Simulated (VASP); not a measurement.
# Ti3W (P6/mmm) in VASP: single point with PBE

Aim: the single point of Ti3W with PBE.

Program: VASP 6.6.1. These are calculated values, not measurements. Logs are shortened: lines on timing, memory, paths and dates and some standing lists are left out, and cuts for length are marked.

**1. The cell of the first run**

Symmetry: P6/mmm, No. 191, hexagonal system. The conventional cell has a = 4.632 Å, b = 4.632 Å, c = 4.562 Å, α = 90.00°, β = 90.00°, γ = 120.00°. Ti (site symmetry -6m2) has 6 Ti at 2.67 Å and 6 W at 3.52 Å within 3.6 Å. Ti (site symmetry 6/mmm) has 2 W at 2.28 Å and 6 Ti at 2.67 Å within 3.0 Å. Within 3.0 Å of W (site symmetry 6/mmm) lie 2 Ti at 2.28 Å.

**2. Single point, PBE**

INCAR reads:

```
SYSTEM = Ti3W
PREC = Accurate ; ENCUT = 500
EDIFF = 1E-6 ; ISMEAR = 0
SIGMA = 0.2 ; LREAL = .False.
LASPH = .True. ; NELM = 120
ALGO = Normal ; ISIF = 2
LWAVE = .False. ; LCHARG = .False.
GGA = PE ; NBANDS = 60
GGA_COMPAT = .False.
```

KPOINTS reads:

```
Automatic mesh
0
Gamma
  6 6 4
  0 0 0
```

POSCAR reads:

```
Ti3W
1.0
    0.0000000000      0.0000000000     -4.5622987990
    2.3160136876     -4.0114533780      0.0000000000
   -6.9480410629     -4.0114533780      0.0000000000
Ti W
6 2
Direct
    1.0000000000      0.5000000000      0.8333333333
    1.0000000000      0.0000000000      0.3333333333
    0.0000000000      0.0000000000      0.6666666667
    0.0000000000      0.5000000000      0.1666666667
    0.0000000000      0.0000000000      1.0000000000
    0.0000000000      0.5000000000      0.5000000000
    0.5000000000      1.0000000000      1.0000000000
    0.5000000000      0.5000000000      0.5000000000
```

Potentials or basis: VASP PAW PBE potentials, release 64 (Ti_sv, W_sv).

Run with:

```sh
> cat potpaw_PBE.64/Ti_sv/POTCAR potpaw_PBE.64/W_sv/POTCAR > POTCAR
> mpirun -np 1 vasp_std > vasp.out
```

OUTCAR:

```text
SYSTEM = Ti3W
   PREC = Accurate
   ENCUT = 500
   EDIFF = 1E-6
   ISMEAR = 0
   LREAL = .False.
   LASPH = .True.
   NELM = 120
   ISIF = 2
   GGA = PE

 ion  position               nearest neighbor table
   1  0.000  0.500  0.833-   3 2.67   3 2.67   6 2.67   5 2.67   5 2.67   4 2.67
   2  0.000  0.000  0.333-   4 2.67   4 2.67   5 2.67   6 2.67   6 2.67   3 2.67
   3  0.000  0.000  0.667-   1 2.67   1 2.67   5 2.67   6 2.67   6 2.67   2 2.67
   4  0.000  0.500  0.167-   2 2.67   2 2.67   6 2.67   5 2.67   5 2.67   1 2.67
   5  0.000  0.000  0.000-   7 2.28   7 2.28   2 2.67   3 2.67   4 2.67   1 2.67   4 2.67   1 2.67

   6  0.000  0.500  0.500-   8 2.28   8 2.28   1 2.67   4 2.67   3 2.67   2 2.67   3 2.67   2 2.67

   7  0.500  0.000  0.000-   5 2.28   5 2.28
   8  0.500  0.500  0.500-   6 2.28   6 2.28

  LATTYP: Found a simple orthorhombic cell.
 ALAT       =     4.5622987990
 B/A-ratio  =     1.0152836496
 C/A-ratio  =     1.7585228652

  Lattice vectors:

 A1 = (   0.0000000000,   0.0000000000,  -4.5622987990)
 A2 = (   2.3160136876,  -4.0114533780,   0.0000000000)
 A3 = (  -6.9480410629,  -4.0114533780,   0.0000000000)

Analysis of symmetry for initial positions (statically):
=====================================================================
 Subroutine PRICEL returns following result:

  LATTYP: Found a hexagonal cell.
 ALAT       =     4.6320273752
 C/A-ratio  =     0.9849464240

  Lattice vectors:

 A1 = (  -2.3160136876,   4.0114533780,   0.0000000000)
 A2 = (   4.6320273752,   0.0000000000,   0.0000000000)
 A3 = (   0.0000000000,   0.0000000000,  -4.5622987990)

   2 primitive cells build up your supercell.

 Routine SETGRP: Setting up the symmetry group for a
 simple orthorhombic supercell.

 Subroutine GETGRP returns: Found  8 space group operations
 (whereof  8 operations were pure point group operations)
 out of a pool of  8 trial point group operations.

The static configuration has the point symmetry D_2h.

Analysis of symmetry for dynamics (positions and initial velocities):
=====================================================================
 Subroutine PRICEL returns following result:

  LATTYP: Found a hexagonal cell.
 ALAT       =     4.6320273752
 C/A-ratio  =     0.9849464240

  Lattice vectors:

 A1 = (  -2.3160136876,   4.0114533780,   0.0000000000)
 A2 = (   4.6320273752,   0.0000000000,   0.0000000000)
 A3 = (   0.0000000000,   0.0000000000,  -4.5622987990)

   2 primitive cells build up your supercell.

 Routine SETGRP: Setting up the symmetry group for a
 simple orthorhombic supercell.

 Subroutine GETGRP returns: Found  8 space group operations
 (whereof  8 operations were pure point group operations)
 out of a pool of  8 trial point group operations.

The dynamic configuration has the point symmetry D_2h.

 Subroutine INISYM returns: Found  8 space group operations
 (whereof  8 operations are pure point group operations),
 and found     2 'primitive' translations

----------------------------------------------------------------------------------------

                                     Primitive cell

  volume of cell :      84.7728

  direct lattice vectors                    reciprocal lattice vectors
    -2.316013688  4.011453378  0.000000000     0.000000000  0.249286208  0.000000000
     4.632027375  0.000000000  0.000000000     0.215888189  0.124643104  0.000000000
     0.000000000  0.000000000 -4.562298799     0.000000000  0.000000000 -0.219187748

  length of vectors
     4.632027375  4.632027375  4.562298799     0.249286208  0.249286208  0.219187748

  position of ions in fractional coordinates (direct lattice)
     0.666666667  0.333333333  0.000000000
     0.333333333  0.666666667  0.000000000
     0.000000000  0.000000000  0.000000000
     0.000000000  0.000000000  0.500000000

  ion indices of the primitive-cell ions
   primitive index   ion index
                 1           1
                 2           4
                 3           6
                 4           8

----------------------------------------------------------------------------------------

 KPOINTS: Automatic mesh

Automatic generation of k-mesh.
 Grid dimensions read from file:
 generate k-points for:    6    6    4

 Generating k-lattice:

  Cartesian coordinates                     Fractional coordinates (reciprocal lattice)
     0.000000000  0.000000000 -0.036531291     0.166666667  0.000000000  0.000000000
     0.017990682 -0.031160776  0.000000000     0.000000000  0.166666667 -0.000000000
    -0.026986024 -0.015580388  0.000000000     0.000000000  0.000000000  0.250000000

  Length of vectors
     0.036531291  0.035981365  0.031160776

  Shift w.r.t. Gamma in fractional coordinates (k-lattice)
     0.000000000  0.000000000  0.000000000

 Subroutine IBZKPT returns following result:
 ===========================================

 Found     48 irreducible k-points:

 Following reciprocal coordinates:
            Coordinates               Weight
  0.000000  0.000000  0.000000      1.000000
  0.166667  0.000000  0.000000      2.000000
  0.333333  0.000000  0.000000      2.000000
  0.500000  0.000000  0.000000      1.000000
  0.000000  0.166667 -0.000000      2.000000
  0.166667  0.166667 -0.000000      4.000000
[... 16 lines left out ...]
  0.333333  0.166667  0.250000      8.000000
  0.500000  0.166667  0.250000      4.000000
 [... further k-points ...]
   k-points           NKPTS =     48   k-points in BZ     NKDIM =     48   number of bands    NBANDS=     60
   number of dos      NEDOS =    301   number of ions     NIONS =      8
   total plane-waves  NPLWV =  77760
   dimension x,y,z NGX =    36 NGY =   36 NGZ =   60
   dimension x,y,z NGXF=    72 NGYF=   72 NGZF=  120
   ions per type =               6   2
   NGX,Y,Z   is equivalent  to a cutoff of  13.12, 12.92, 12.43 a.u.
   NGXF,Y,Z  is equivalent  to a cutoff of  26.24, 25.84, 24.87 a.u.
 SYSTEM =  Ti3W
   PREC   = accura    normal or accurate (medium, high low for compatibility)
   ISTART =      0    job   : 0-new  1-cont  2-samecut
   ICHARG =      2    charge: 1-file 2-atom 10-const
   ISPIN  =      1    spin polarized calculation?
   LNONCOLLINEAR =      F non collinear calculations
   LSORBIT =      F    spin-orbit coupling
   LASPH  =      T    aspherical Exc in radial PAW
   ENCUT  =  500.0 eV  36.75 Ry    6.06 a.u.   8.32  8.45 14.63*2*pi/ulx,y,z
   NELM   =    120;   NELMIN=  2; NELMDL= -5     # of ELM steps
   EDIFF  = 0.1E-05   stopping-criterion for ELM
   LREAL  =      F    real-space projection
   EDIFFG = 0.1E-04   stopping-criterion for IOM
   NSW    =      0    number of steps for IOM
   IBRION =     -1    ionic relax: 0-MD 1-quasi-New 2-CG
   NFREE  =      0    steps in history (QN), initial steepest desc. (CG)
   ISIF   =      2    stress and relaxation
   ISYM   =      2    0-nonsym 1-usesym 2-fastsym
   POTIM  = 0.5000    time-step for ionic-motion
   TEBEG  =    0.0;   TEEND  =   0.0 temperature during run
   PSTRESS=    0.0 pullay stress
   NELECT =     100.0000    total number of electrons
   NUPDOWN=      -1.0000    fix difference up-down
   EMIN   =  10.00;   EMAX   =-10.00  energy-range for DOS
   EFERMI =   0.00;   METHOD = LEGACY
   ISMEAR =     0;   SIGMA  =   0.20  broadening in eV -4-tet -1-fermi 0-gaus
   EFERMI_NEDOS =   21; number of points for ismear=-14 and -15
   IALGO  =     38    algorithm
   IMIX   =      4    mixing-type and parameters
     AMIX     =   0.40;   BMIX     =  1.00
     AMIX_MAG =   1.60;   BMIX_MAG =  1.00
  volume/ion in A,a.u.               =      21.19       143.02
  Fermi-wavevector in a.u.,A,eV,Ry     =   1.372922  2.594447 25.645835  1.884916
  Thomas-Fermi vector in A             =   2.498486
   LORBIT       =      0    0 simple, 1 ext, 2 COOP (PROOUT), +10 PAW based schemes
   GGA     = PE    functional components
   LHFCALC =     F    Hartree Fock is set to
   AEXX    =    0.0000 exact exchange contribution
   IVDW    =     0    specifies the selected vdW correction
   LEPSILON=     F    determine dielectric tensor
   LRPA    =     F    only Hartree local field effects (RPA)
 non-spin polarized calculation
 Gauss-broadening in eV      SIGMA  =   0.20
  energy-cutoff  :      500.00
  volume of cell :      169.55
 maximum number of plane-waves:      4330
 NGX is ok and might be reduce to    36

 number of electron     100.0000009 magnetization

 Free energy of the ion-electron system (eV)
  ---------------------------------------------------
  ext. energy  EPLUGINS =         0.00000000
  ---------------------------------------------------
  free energy    TOTEN  =       -61.38666075 eV

  energy without entropy =      -61.14913688  energy(sigma->0) =      -61.26789882

 E-fermi :   6.2507     XC(G=0): -10.6706

 val. band max:        6.2430320054   @ k =   0.0000   0.3333   0.2500
 cond. band min:       6.2512405537   @ k =   0.0000  -0.0000   0.2500
 fundamental gap:      0.0082085483
 Fermi energy:         6.2507045780

 k-point     1 :       0.0000    0.0000    0.0000
  band No.  band energies     occupation
      1     -67.7404      2.00000
      2     -67.7404      2.00000
      3     -50.6475      2.00000
      4     -50.5874      2.00000
      5     -50.5364      2.00000
      6     -50.4831      2.00000
[... 52 lines left out ...]
     59       7.6588      0.00000
     60       8.0334      0.00000

 k-point     2 :       0.1667    0.0000    0.0000
  band No.  band energies     occupation
      1     -67.7404      2.00000
      2     -67.7404      2.00000
      3     -50.6475      2.00000
      4     -50.5873      2.00000
      5     -50.5364      2.00000
      6     -50.4831      2.00000
[... 52 lines left out ...]
     59       7.6485      0.00000
     60       7.6697      0.00000

 k-point     3 :       0.3333    0.0000    0.0000
  band No.  band energies     occupation
      1     -67.7404      2.00000
      2     -67.7403      2.00000
      3     -50.6476      2.00000
      4     -50.5873      2.00000
      5     -50.5364      2.00000
      6     -50.4831      2.00000
[... 1312 lines left out ...]
     59       7.7135      0.00000
     60       7.8843      0.00000

 k-point    24 :       0.5000    0.1667    0.2500
  band No.  band energies     occupation
      1     -67.7403      2.00000
      2     -67.7403      2.00000
      3     -50.6334      2.00000
      4     -50.5951      2.00000
      5     -50.5290      2.00000
      6     -50.4952      2.00000
[... 52 lines left out ...]
     59       7.7869      0.00000
     60       7.9790      0.00000

 [... further k-points ...]

------------------------ aborting loop because EDIFF is reached ----------------------------------------

  FORCE on cell =-STRESS in cart. coord.  units (eV):
  Direction    XX          YY          ZZ          XY          YZ          ZX
  --------------------------------------------------------------------------------------
  -------------------------------------------------------------------------------------
  Total        0.0349541      0.0404809     -0.0248164     -0.0047863      0.0000000     -0.0000000
  in kB        0.3303107      0.3825374     -0.2345108     -0.0452297      0.0000000     -0.0000000
  external PRESSURE =       0.1594457 kB  Pullay stress =       0.0000000 kB

 VOLUME and BASIS-vectors are now :
 -----------------------------------------------------------------------------
  energy-cutoff  :      500.00
  volume of cell :      169.55
      direct lattice vectors                 reciprocal lattice vectors
     0.000000000  0.000000000 -4.562298799     0.000000000  0.000000000 -0.219187748
     2.316013688 -4.011453378  0.000000000     0.107944094 -0.186964656  0.000000000
    -6.948041063 -4.011453378  0.000000000    -0.107944094 -0.062321552  0.000000000

 POSITION                                       TOTAL-FORCE (eV/Angst)
 -----------------------------------------------------------------------------------
     -4.63203     -5.34860      0.00000        -0.008967     -0.005177      0.000000
     -2.31601     -1.33715      0.00000        -0.008967     -0.005177      0.000000
     -4.63203     -2.67430      0.00000         0.008967      0.005177     -0.000000
     -0.00000     -2.67430      0.00000         0.008967      0.005177     -0.000000
      0.00000      0.00000      0.00000         0.000000     -0.000000      0.000000
     -2.31601     -4.01145      0.00000         0.000000     -0.000000      0.000000
      0.00000      0.00000     -2.28115         0.000000     -0.000000      0.000000
     -2.31601     -4.01145     -2.28115         0.000000     -0.000000      0.000000
 -----------------------------------------------------------------------------------
    total drift:                                0.000000     -0.000000     -0.000000

  FREE ENERGIE OF THE ION-ELECTRON SYSTEM (eV)
  ---------------------------------------------------
  free  energy   TOTEN  =       -61.3866607540 eV

  energy  without entropy=      -61.1491368827  energy(sigma->0) =      -61.26789882
```

Run time: 14 min. Hardware: 1 thread of Oxide Virtual Turin-like, shared host; peak memory 0.46 GiB.

Results:

* Free energy: -61.3867 eV
* Pressure: 0.0 GPa
* Largest force: 0.010 eV/Å
* Band gap on the k mesh: zero (bands 50 and 51 overlap by 0.33 eV)

Forces on the atoms (eV/Å):
```
Ti  -0.009 -0.005  0.000
Ti  -0.009 -0.005  0.000
Ti   0.009  0.005  0.000
Ti   0.009  0.005  0.000
Ti   0.000  0.000  0.000
Ti   0.000  0.000  0.000
W    0.000  0.000  0.000
W    0.000  0.000  0.000
```

Caveat: spin-orbit coupling is left out, which moves the levels of the heavy elements.
